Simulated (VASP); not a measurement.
# B5As2 (I4/m) in VASP: relaxation of cell and atoms with PBE

Aim: the relaxation of cell and atoms of B5As2 with PBE.

Everything below comes from runs of VASP 6.6.1. Logs are shortened: lines on timing, memory, paths and dates and some standing lists are left out, and cuts for length are marked.

## (1) The cell of the first run

Symmetry: I4/m, No. 87, tetragonal system. Conventional cell: a = 6.049 Å, b = 6.049 Å, c = 5.145 Å, α = 90.00°, β = 90.00°, γ = 90.00°. B (site symmetry m) has 2 As at 1.97 Å and 1 B at 2.26 Å within 2.6 Å. B (site symmetry 4/m) has 4 B at 2.26 Å within 3.0 Å. As (site symmetry -4) has 4 B at 1.97 Å and 2 As at 2.57 Å within 2.6 Å.

The cell was built from a structure type or drawn by symmetry, and may not be a known phase.

## (2) Relaxation of cell and atoms, PBE

Contents of INCAR:

```
PREC = Accurate ; ENCUT = 500
EDIFF = 1E-7 ; ISMEAR = 0
SIGMA = 0.2 ; LREAL = False
LASPH = True ; NELM = 120
ALGO = Normal ; ISIF = 3
LWAVE = False ; LCHARG = False
GGA = PE ; IBRION = 2
NSW = 36 ; EDIFFG = -0.08
GGA_COMPAT = False ; NELMIN = 4
```

Contents of KPOINTS:

```
Automatic mesh
0
Gamma
  4 4 4
```

Contents of POSCAR:

```
B5As2
1.0
   -3.0247113900      3.0247113900      2.5724613100
    3.0247113900     -3.0247113900      2.5724613100
    3.0247113900      3.0247113900     -2.5724613100
B As
5 2
Direct
    0.6715368000      0.1782136600      0.8497504600
    0.3284632000      0.8217863400      0.1502495400
    0.8217863400      0.6715368000      0.4933231500
    0.1782136600      0.3284632000      0.5066768500
    0.0000000000      0.0000000000      0.0000000000
    0.2500000000      0.7500000000      0.5000000000
    0.7500000000      0.2500000000      0.5000000000
```

Potentials or basis: VASP PAW PBE potentials, release 64 (B, As).

Started as:

```sh
> cat potpaw_PBE.64/B/POTCAR potpaw_PBE.64/As/POTCAR > POTCAR
> mpirun -np 1 vasp_std > vasp.out
```

OUTCAR:

```text
PREC = Accurate
   ENCUT = 500
   EDIFF = 1E-7
   ISMEAR = 0
   LREAL = False
   LASPH = True
   NELM = 120
   ISIF = 3
   GGA = PE
   IBRION = 2
   NSW = 36
   EDIFFG = -0.08
   NELMIN = 4

 ion  position               nearest neighbor table
   1  0.672  0.178  0.850-   6 1.97   7 1.97
   2  0.328  0.822  0.150-   7 1.97   6 1.97
   3  0.822  0.672  0.493-   7 1.97   6 1.97
   4  0.178  0.328  0.507-   6 1.97   7 1.97
   5  0.000  0.000  0.000-
   6  0.250  0.750  0.500-   4 1.97   1 1.97   2 1.97   3 1.97   7 2.57   7 2.57
   7  0.750  0.250  0.500-   3 1.97   2 1.97   1 1.97   4 1.97   6 2.57   6 2.57

  LATTYP: Found a body centered tetragonal cell.
 ALAT       =     6.0494227800
 C/A-ratio  =     0.8504815760

  Lattice vectors:

 A1 = (  -3.0247113900,   3.0247113900,   2.5724613100)
 A2 = (   3.0247113900,  -3.0247113900,   2.5724613100)
 A3 = (   3.0247113900,   3.0247113900,  -2.5724613100)

Analysis of symmetry for initial positions (statically):
=====================================================================
 Subroutine PRICEL returns:
 Original cell was already a primitive cell.

 Routine SETGRP: Setting up the symmetry group for a
 body centered tetragonal supercell.

 Subroutine GETGRP returns: Found  8 space group operations
 (whereof  8 operations were pure point group operations)
 out of a pool of 16 trial point group operations.

The static configuration has the point symmetry C_4h.

Analysis of symmetry for dynamics (positions and initial velocities):
=====================================================================
 Subroutine PRICEL returns:
 Original cell was already a primitive cell.

 Routine SETGRP: Setting up the symmetry group for a
 body centered tetragonal supercell.

 Subroutine GETGRP returns: Found  8 space group operations
 (whereof  8 operations were pure point group operations)
 out of a pool of 16 trial point group operations.

The dynamic configuration has the point symmetry C_4h.

 Subroutine INISYM returns: Found  8 space group operations
 (whereof  8 operations are pure point group operations),
 and found     1 'primitive' translations

----------------------------------------------------------------------------------------

                                     Primitive cell

  volume of cell :      94.1405

  direct lattice vectors                    reciprocal lattice vectors
    -3.024711390  3.024711390  2.572461310     0.000000000  0.165305028  0.194366383
     3.024711390 -3.024711390  2.572461310     0.165305028  0.000000000  0.194366383
     3.024711390  3.024711390 -2.572461310     0.165305028  0.165305028  0.000000000

  length of vectors
     4.991524334  4.991524334  4.991524334     0.255154939  0.255154939  0.233776612

  position of ions in fractional coordinates (direct lattice)
     0.671536800  0.178213660  0.849750460
     0.328463200  0.821786340  0.150249540
     0.821786340  0.671536800  0.493323150
     0.178213660  0.328463200  0.506676850
     0.000000000  0.000000000  0.000000000
     0.250000000  0.750000000  0.500000000
     0.750000000  0.250000000  0.500000000

  ion indices of the primitive-cell ions
   primitive index   ion index
                 1           1
                 2           2
                 3           3
                 4           4
                 5           5
                 6           6
                 7           7

----------------------------------------------------------------------------------------

 KPOINTS: Automatic mesh

Automatic generation of k-mesh.
 Grid dimensions read from file:
 generate k-points for:    4    4    4

 Generating k-lattice:

  Cartesian coordinates                     Fractional coordinates (reciprocal lattice)
     0.000000000  0.041326257  0.048591596     0.250000000  0.000000000  0.000000000
     0.041326257  0.000000000  0.048591596     0.000000000  0.250000000  0.000000000
     0.041326257  0.041326257  0.000000000     0.000000000  0.000000000  0.250000000

  Length of vectors
     0.063788735  0.063788735  0.058444153

  Shift w.r.t. Gamma in fractional coordinates (k-lattice)
     0.000000000  0.000000000  0.000000000

 Subroutine IBZKPT returns following result:
 ===========================================

 Found     14 irreducible k-points:

 Following reciprocal coordinates:
            Coordinates               Weight
  0.000000  0.000000  0.000000      1.000000
  0.250000  0.000000 -0.000000      8.000000
  0.500000  0.000000 -0.000000      4.000000
  0.250000  0.250000 -0.000000      8.000000
  0.500000  0.250000 -0.000000      8.000000
 -0.250000  0.500000 -0.000000      8.000000
 -0.250000  0.250000  0.000000      4.000000
  0.500000  0.500000 -0.000000      2.000000
  0.250000  0.250000  0.250000      2.000000
 -0.250000  0.250000  0.250000      4.000000
  0.500000  0.500000  0.250000      4.000000
 -0.250000  0.500000  0.250000      8.000000
 -0.250000 -0.250000  0.250000      2.000000
  0.500000  0.500000  0.500000      1.000000
   k-points           NKPTS =     14   k-points in BZ     NKDIM =     14   number of bands    NBANDS=     16
   number of dos      NEDOS =    301   number of ions     NIONS =      7
   total plane-waves  NPLWV =  46656
   dimension x,y,z NGX =    36 NGY =   36 NGZ =   36
   dimension x,y,z NGXF=    72 NGYF=   72 NGZF=   72
   ions per type =               5   2
   NGX,Y,Z   is equivalent  to a cutoff of  11.99, 11.99, 11.99 a.u.
   NGXF,Y,Z  is equivalent  to a cutoff of  23.98, 23.98, 23.98 a.u.
 SYSTEM =  unknown system
   PREC   = accura    normal or accurate (medium, high low for compatibility)
   ISTART =      0    job   : 0-new  1-cont  2-samecut
   ICHARG =      2    charge: 1-file 2-atom 10-const
   ISPIN  =      1    spin polarized calculation?
   LNONCOLLINEAR =      F non collinear calculations
   LSORBIT =      F    spin-orbit coupling
   LASPH  =      T    aspherical Exc in radial PAW
   ENCUT  =  500.0 eV  36.75 Ry    6.06 a.u.   9.10  9.10  9.10*2*pi/ulx,y,z
   NELM   =    120;   NELMIN=  4; NELMDL= -5     # of ELM steps
   EDIFF  = 0.1E-06   stopping-criterion for ELM
   LREAL  =      F    real-space projection
   EDIFFG = -.8E-01   stopping-criterion for IOM
   NSW    =     36    number of steps for IOM
   IBRION =      2    ionic relax: 0-MD 1-quasi-New 2-CG
   NFREE  =      1    steps in history (QN), initial steepest desc. (CG)
   ISIF   =      3    stress and relaxation
   ISYM   =      2    0-nonsym 1-usesym 2-fastsym
   POTIM  = 0.5000    time-step for ionic-motion
   TEBEG  =    0.0;   TEEND  =   0.0 temperature during run
   PSTRESS=    0.0 pullay stress
   NELECT =      25.0000    total number of electrons
   NUPDOWN=      -1.0000    fix difference up-down
   EMIN   =  10.00;   EMAX   =-10.00  energy-range for DOS
   EFERMI =   0.00;   METHOD = LEGACY
   ISMEAR =     0;   SIGMA  =   0.20  broadening in eV -4-tet -1-fermi 0-gaus
   EFERMI_NEDOS =   21; number of points for ismear=-14 and -15
   IALGO  =     38    algorithm
   IMIX   =      4    mixing-type and parameters
     AMIX     =   0.40;   BMIX     =  1.00
     AMIX_MAG =   1.60;   BMIX_MAG =  1.00
  volume/ion in A,a.u.               =      13.45        90.76
  Fermi-wavevector in a.u.,A,eV,Ry     =   1.052275  1.988511 15.065496  1.107283
  Thomas-Fermi vector in A             =   2.187351
   LORBIT       =      0    0 simple, 1 ext, 2 COOP (PROOUT), +10 PAW based schemes
   GGA     = PE    functional components
   LHFCALC =     F    Hartree Fock is set to
   AEXX    =    0.0000 exact exchange contribution
   IVDW    =     0    specifies the selected vdW correction
   LEPSILON=     F    determine dielectric tensor
   LRPA    =     F    only Hartree local field effects (RPA)
 conjugate gradient relaxation of ions
 non-spin polarized calculation
 Gauss-broadening in eV      SIGMA  =   0.20
  energy-cutoff  :      500.00
  volume of cell :       94.14
 maximum number of plane-waves:      2424
   NGX = 19   NGY = 19   NGZ = 19

--------------------------------------- Ionic step        1  -------------------------------------------

 number of electron      25.0000001 magnetization

 Free energy of the ion-electron system (eV)
  ---------------------------------------------------
  ext. energy  EPLUGINS =         0.00000000
  ---------------------------------------------------
  free energy    TOTEN  =       -28.43638447 eV

  energy without entropy =      -28.36568662  energy(sigma->0) =      -28.40103554

------------------------ aborting loop because EDIFF is reached ----------------------------------------

  FORCE on cell =-STRESS in cart. coord.  units (eV):
  Direction    XX          YY          ZZ          XY          YZ          ZX
  --------------------------------------------------------------------------------------
  -------------------------------------------------------------------------------------
  Total       -4.9292434     -4.9292434     22.2924685     -0.0000004      0.0000000      0.0000000
  in kB      -83.8907581    -83.8907581    379.3953624     -0.0000075      0.0000000      0.0000000
  external PRESSURE =      70.5379487 kB  Pullay stress =       0.0000000 kB
[... 104 lines left out ...]
  FREE ENERGIE OF THE ION-ELECTRON SYSTEM (eV)
  ---------------------------------------------------
  free  energy   TOTEN  =       -32.8350048397 eV

  energy  without entropy=      -32.7753723510  energy(sigma->0) =      -32.80518860

 E-fermi :   5.4631     XC(G=0): -10.2957

 val. band max:        5.4049794898   @ k =   0.5000   0.0000  -0.0000
 cond. band min:       5.5133967749   @ k =  -0.2500   0.5000   0.2500
 fundamental gap:      0.1084172851
 Fermi energy:         5.4631310470

 k-point     1 :       0.0000    0.0000    0.0000
  band No.  band energies     occupation
      1     -10.3071      2.00000
      2      -5.4896      2.00000
      3      -3.9358      2.00000
      4      -3.7763      2.00000
      5      -2.9113      2.00000
      6      -2.9113      2.00000
[... 243 lines left out ...]
      3      -7.0481      2.00000
      4      -4.2383      2.00000
      5      -4.2383      2.00000
      6      -2.3971      2.00000
[... 8 lines left out ...]
     15       7.6165      0.00000
     16       8.3557      0.00000

 E-fermi :   4.7345     XC(G=0):  -9.6698

 val. band max:        4.6800546572   @ k =   0.5000   0.0000  -0.0000
 cond. band min:       4.8598812487   @ k =  -0.2500   0.5000  -0.0000
 fundamental gap:      0.1798265915
 Fermi energy:         4.7344617248

 k-point     1 :       0.0000    0.0000    0.0000
  band No.  band energies     occupation
      1     -10.8319      2.00000
      2      -6.4904      2.00000
      3      -5.1881      2.00000
      4      -4.8601      2.00000
      5      -3.6071      2.00000
      6      -3.6071      2.00000
[... 243 lines left out ...]
      3      -7.4417      2.00000
      4      -4.7867      2.00000
      5      -4.7867      2.00000
      6      -3.7007      2.00000
[... 8 lines left out ...]
     15       5.7685      0.00000
     16       5.7849      0.00000

[... ionic steps 4 to 22 ...]

--------------------------------------- Ionic step       23  -------------------------------------------

 number of electron      25.0000001 magnetization

------------------------ aborting loop because EDIFF is reached ----------------------------------------
[... 77 lines left out ...]
--------------------------------------- Ionic step       25  -------------------------------------------

 number of electron      25.0000001 magnetization

 Free energy of the ion-electron system (eV)
  ---------------------------------------------------
  ext. energy  EPLUGINS =         0.00000000
  ---------------------------------------------------
  free energy    TOTEN  =       -38.90193760 eV

  energy without entropy =      -38.87346261  energy(sigma->0) =      -38.88770011

 E-fermi :   3.4396     XC(G=0):  -8.8574

 val. band max:        3.4353620739   @ k =   0.5000   0.5000   0.2500
 cond. band min:       3.4641529375   @ k =   0.2500   0.2500  -0.0000
 fundamental gap:      0.0287908636
 Fermi energy:         3.4395601537

 k-point     1 :       0.0000    0.0000    0.0000
  band No.  band energies     occupation
      1     -11.2360      2.00000
      2      -7.4105      2.00000
      3      -7.2690      2.00000
      4      -5.3654      2.00000
      5      -4.8483      2.00000
      6      -4.8483      2.00000
[... 289 lines left out ...]
  FREE ENERGIE OF THE ION-ELECTRON SYSTEM (eV)
  ---------------------------------------------------
  free  energy   TOTEN  =       -38.9019376049 eV

  energy  without entropy=      -38.8734626112  energy(sigma->0) =      -38.88770011

 reached required accuracy - stopping structural energy minimisation
```

It took 8 min on 1 thread of Intel Xeon 8259CL, shared host; peak memory 0.22 GiB.

What came out:

```yaml
Free_energy: -38.9019 eV
Relaxed_volume: 15.62 Å³/atom
Relaxed_cell: a = 5.217 Å, b = 5.217 Å, c = 5.217 Å, α = 109.65°, β = 109.65°, γ = 109.12°
Space_group_after_relaxing_to_0.1_Å: I4/mmm (No. 139)
Energy_gained_by_relaxing: 1495.1 meV/atom
Ionic_steps: 25
Pressure_after_relaxing: 0.0 GPa
Largest_force_after_relaxing: 0.057 eV/Å
Band_gap_on_the_k_mesh: zero (an odd number of electrons rules out a gap without spin polarisation)
```

Forces on the atoms (eV/Å):
```
B    0.000  0.057  0.000
B    0.000 -0.057  0.000
B    0.057  0.000  0.000
B   -0.057  0.000  0.000
B    0.000  0.000  0.000
As   0.000  0.000  0.000
As   0.000  0.000  0.000
```

The path:
```
step  energy change (eV)  largest force (eV/Å)  pressure (GPa)  volume (Å³)
   1              0.0000                2.7417            7.05        94.14
   2             -3.4866                2.2986          -12.07       101.35
   3             -4.3986                2.4815          -17.35       105.71
   4             -6.2699                1.2692           -4.56        90.67
   5             -6.2828                1.3411           -6.29        91.77
   6             -6.9031                1.2375           -0.02        86.93
   7             -7.0631                1.0989            6.22        83.77
   8             -7.4809                1.1998            5.28        86.79
   9             -8.4869                2.0441            4.02        95.92
  10             -8.7523                2.8184           -2.58       114.17
  11             -9.1143                2.6272            2.56       103.55
  12             -9.3589                2.3588            0.89       105.58
  13             -9.8623                1.5237           -3.62       111.83
  14             -9.6475                0.1844          -10.34       125.00
  15             -9.9999                0.8856           -6.22       116.21
  16            -10.1784                0.5964           -4.66       114.23
  17            -10.3584                0.6239           -0.70       110.12
  18            -10.3604                0.7272           -0.15       109.63
  19            -10.3898                0.5428            0.12       109.22
  20            -10.4259                0.2548            1.02       107.99
  21            -10.4352                0.2324            0.45       108.60
  22            -10.4430                0.1823           -0.84       110.03
  23            -10.4517                0.1194           -0.66       109.92
  24            -10.4631                0.1692           -0.15       109.58
  25            -10.4656                0.0567           -0.01       109.32
```

Final structure:
```
CELL_PARAMETERS angstrom
-3.00563 3.00563 3.02538
3.00563 -3.00563 3.02538
3.00563 3.00563 -3.02538
ATOMIC_POSITIONS crystal
B 0.73979 0.00000 0.73979
B 0.26021 0.00000 0.26021
B 0.00000 0.73979 0.73979
B 0.00000 0.26021 0.26021
B 0.00000 0.00000 0.00000
As 0.25000 0.75000 0.50000
As 0.75000 0.25000 0.50000
```

Levels at points of the mesh, in eV from the Fermi level:
| k point | band 8 | band 9 | band 10 | band 11 | band 12 | band 13 | band 14 | band 15 | band 16 |
| --- | --- | --- | --- | --- | --- | --- | --- | --- | --- |
| (0.00, 0.00, 0.00) | -4.09 | -4.03 | -4.03 | -3.95 | -2.80 | 0.19 | 0.19 | 1.29 | 3.17 |
| (0.50, 0.00, 0.00) | -4.92 | -4.77 | -4.24 | -3.32 | -1.51 | -0.47 | 2.02 | 2.56 | 3.26 |
| (0.50, 0.50, 0.00) | -5.45 | -5.43 | -2.56 | -2.54 | -1.70 | 1.24 | 1.27 | 1.92 | 3.12 |
| (0.50, 0.50, 0.50) | -3.32 | -3.08 | -3.08 | -1.68 | -1.66 | -1.00 | 0.46 | 0.46 | 3.23 |

Caveat: the k points lie up to 0.37 Å⁻¹ apart in the final cell, too coarse for converged energies and pressures of a metal; the volume moved by over 15 % at a fixed basis, so the end points are rough; the relaxation stopped at a loose force limit of 0.08 eV/Å, so its end isn't a converged minimum.
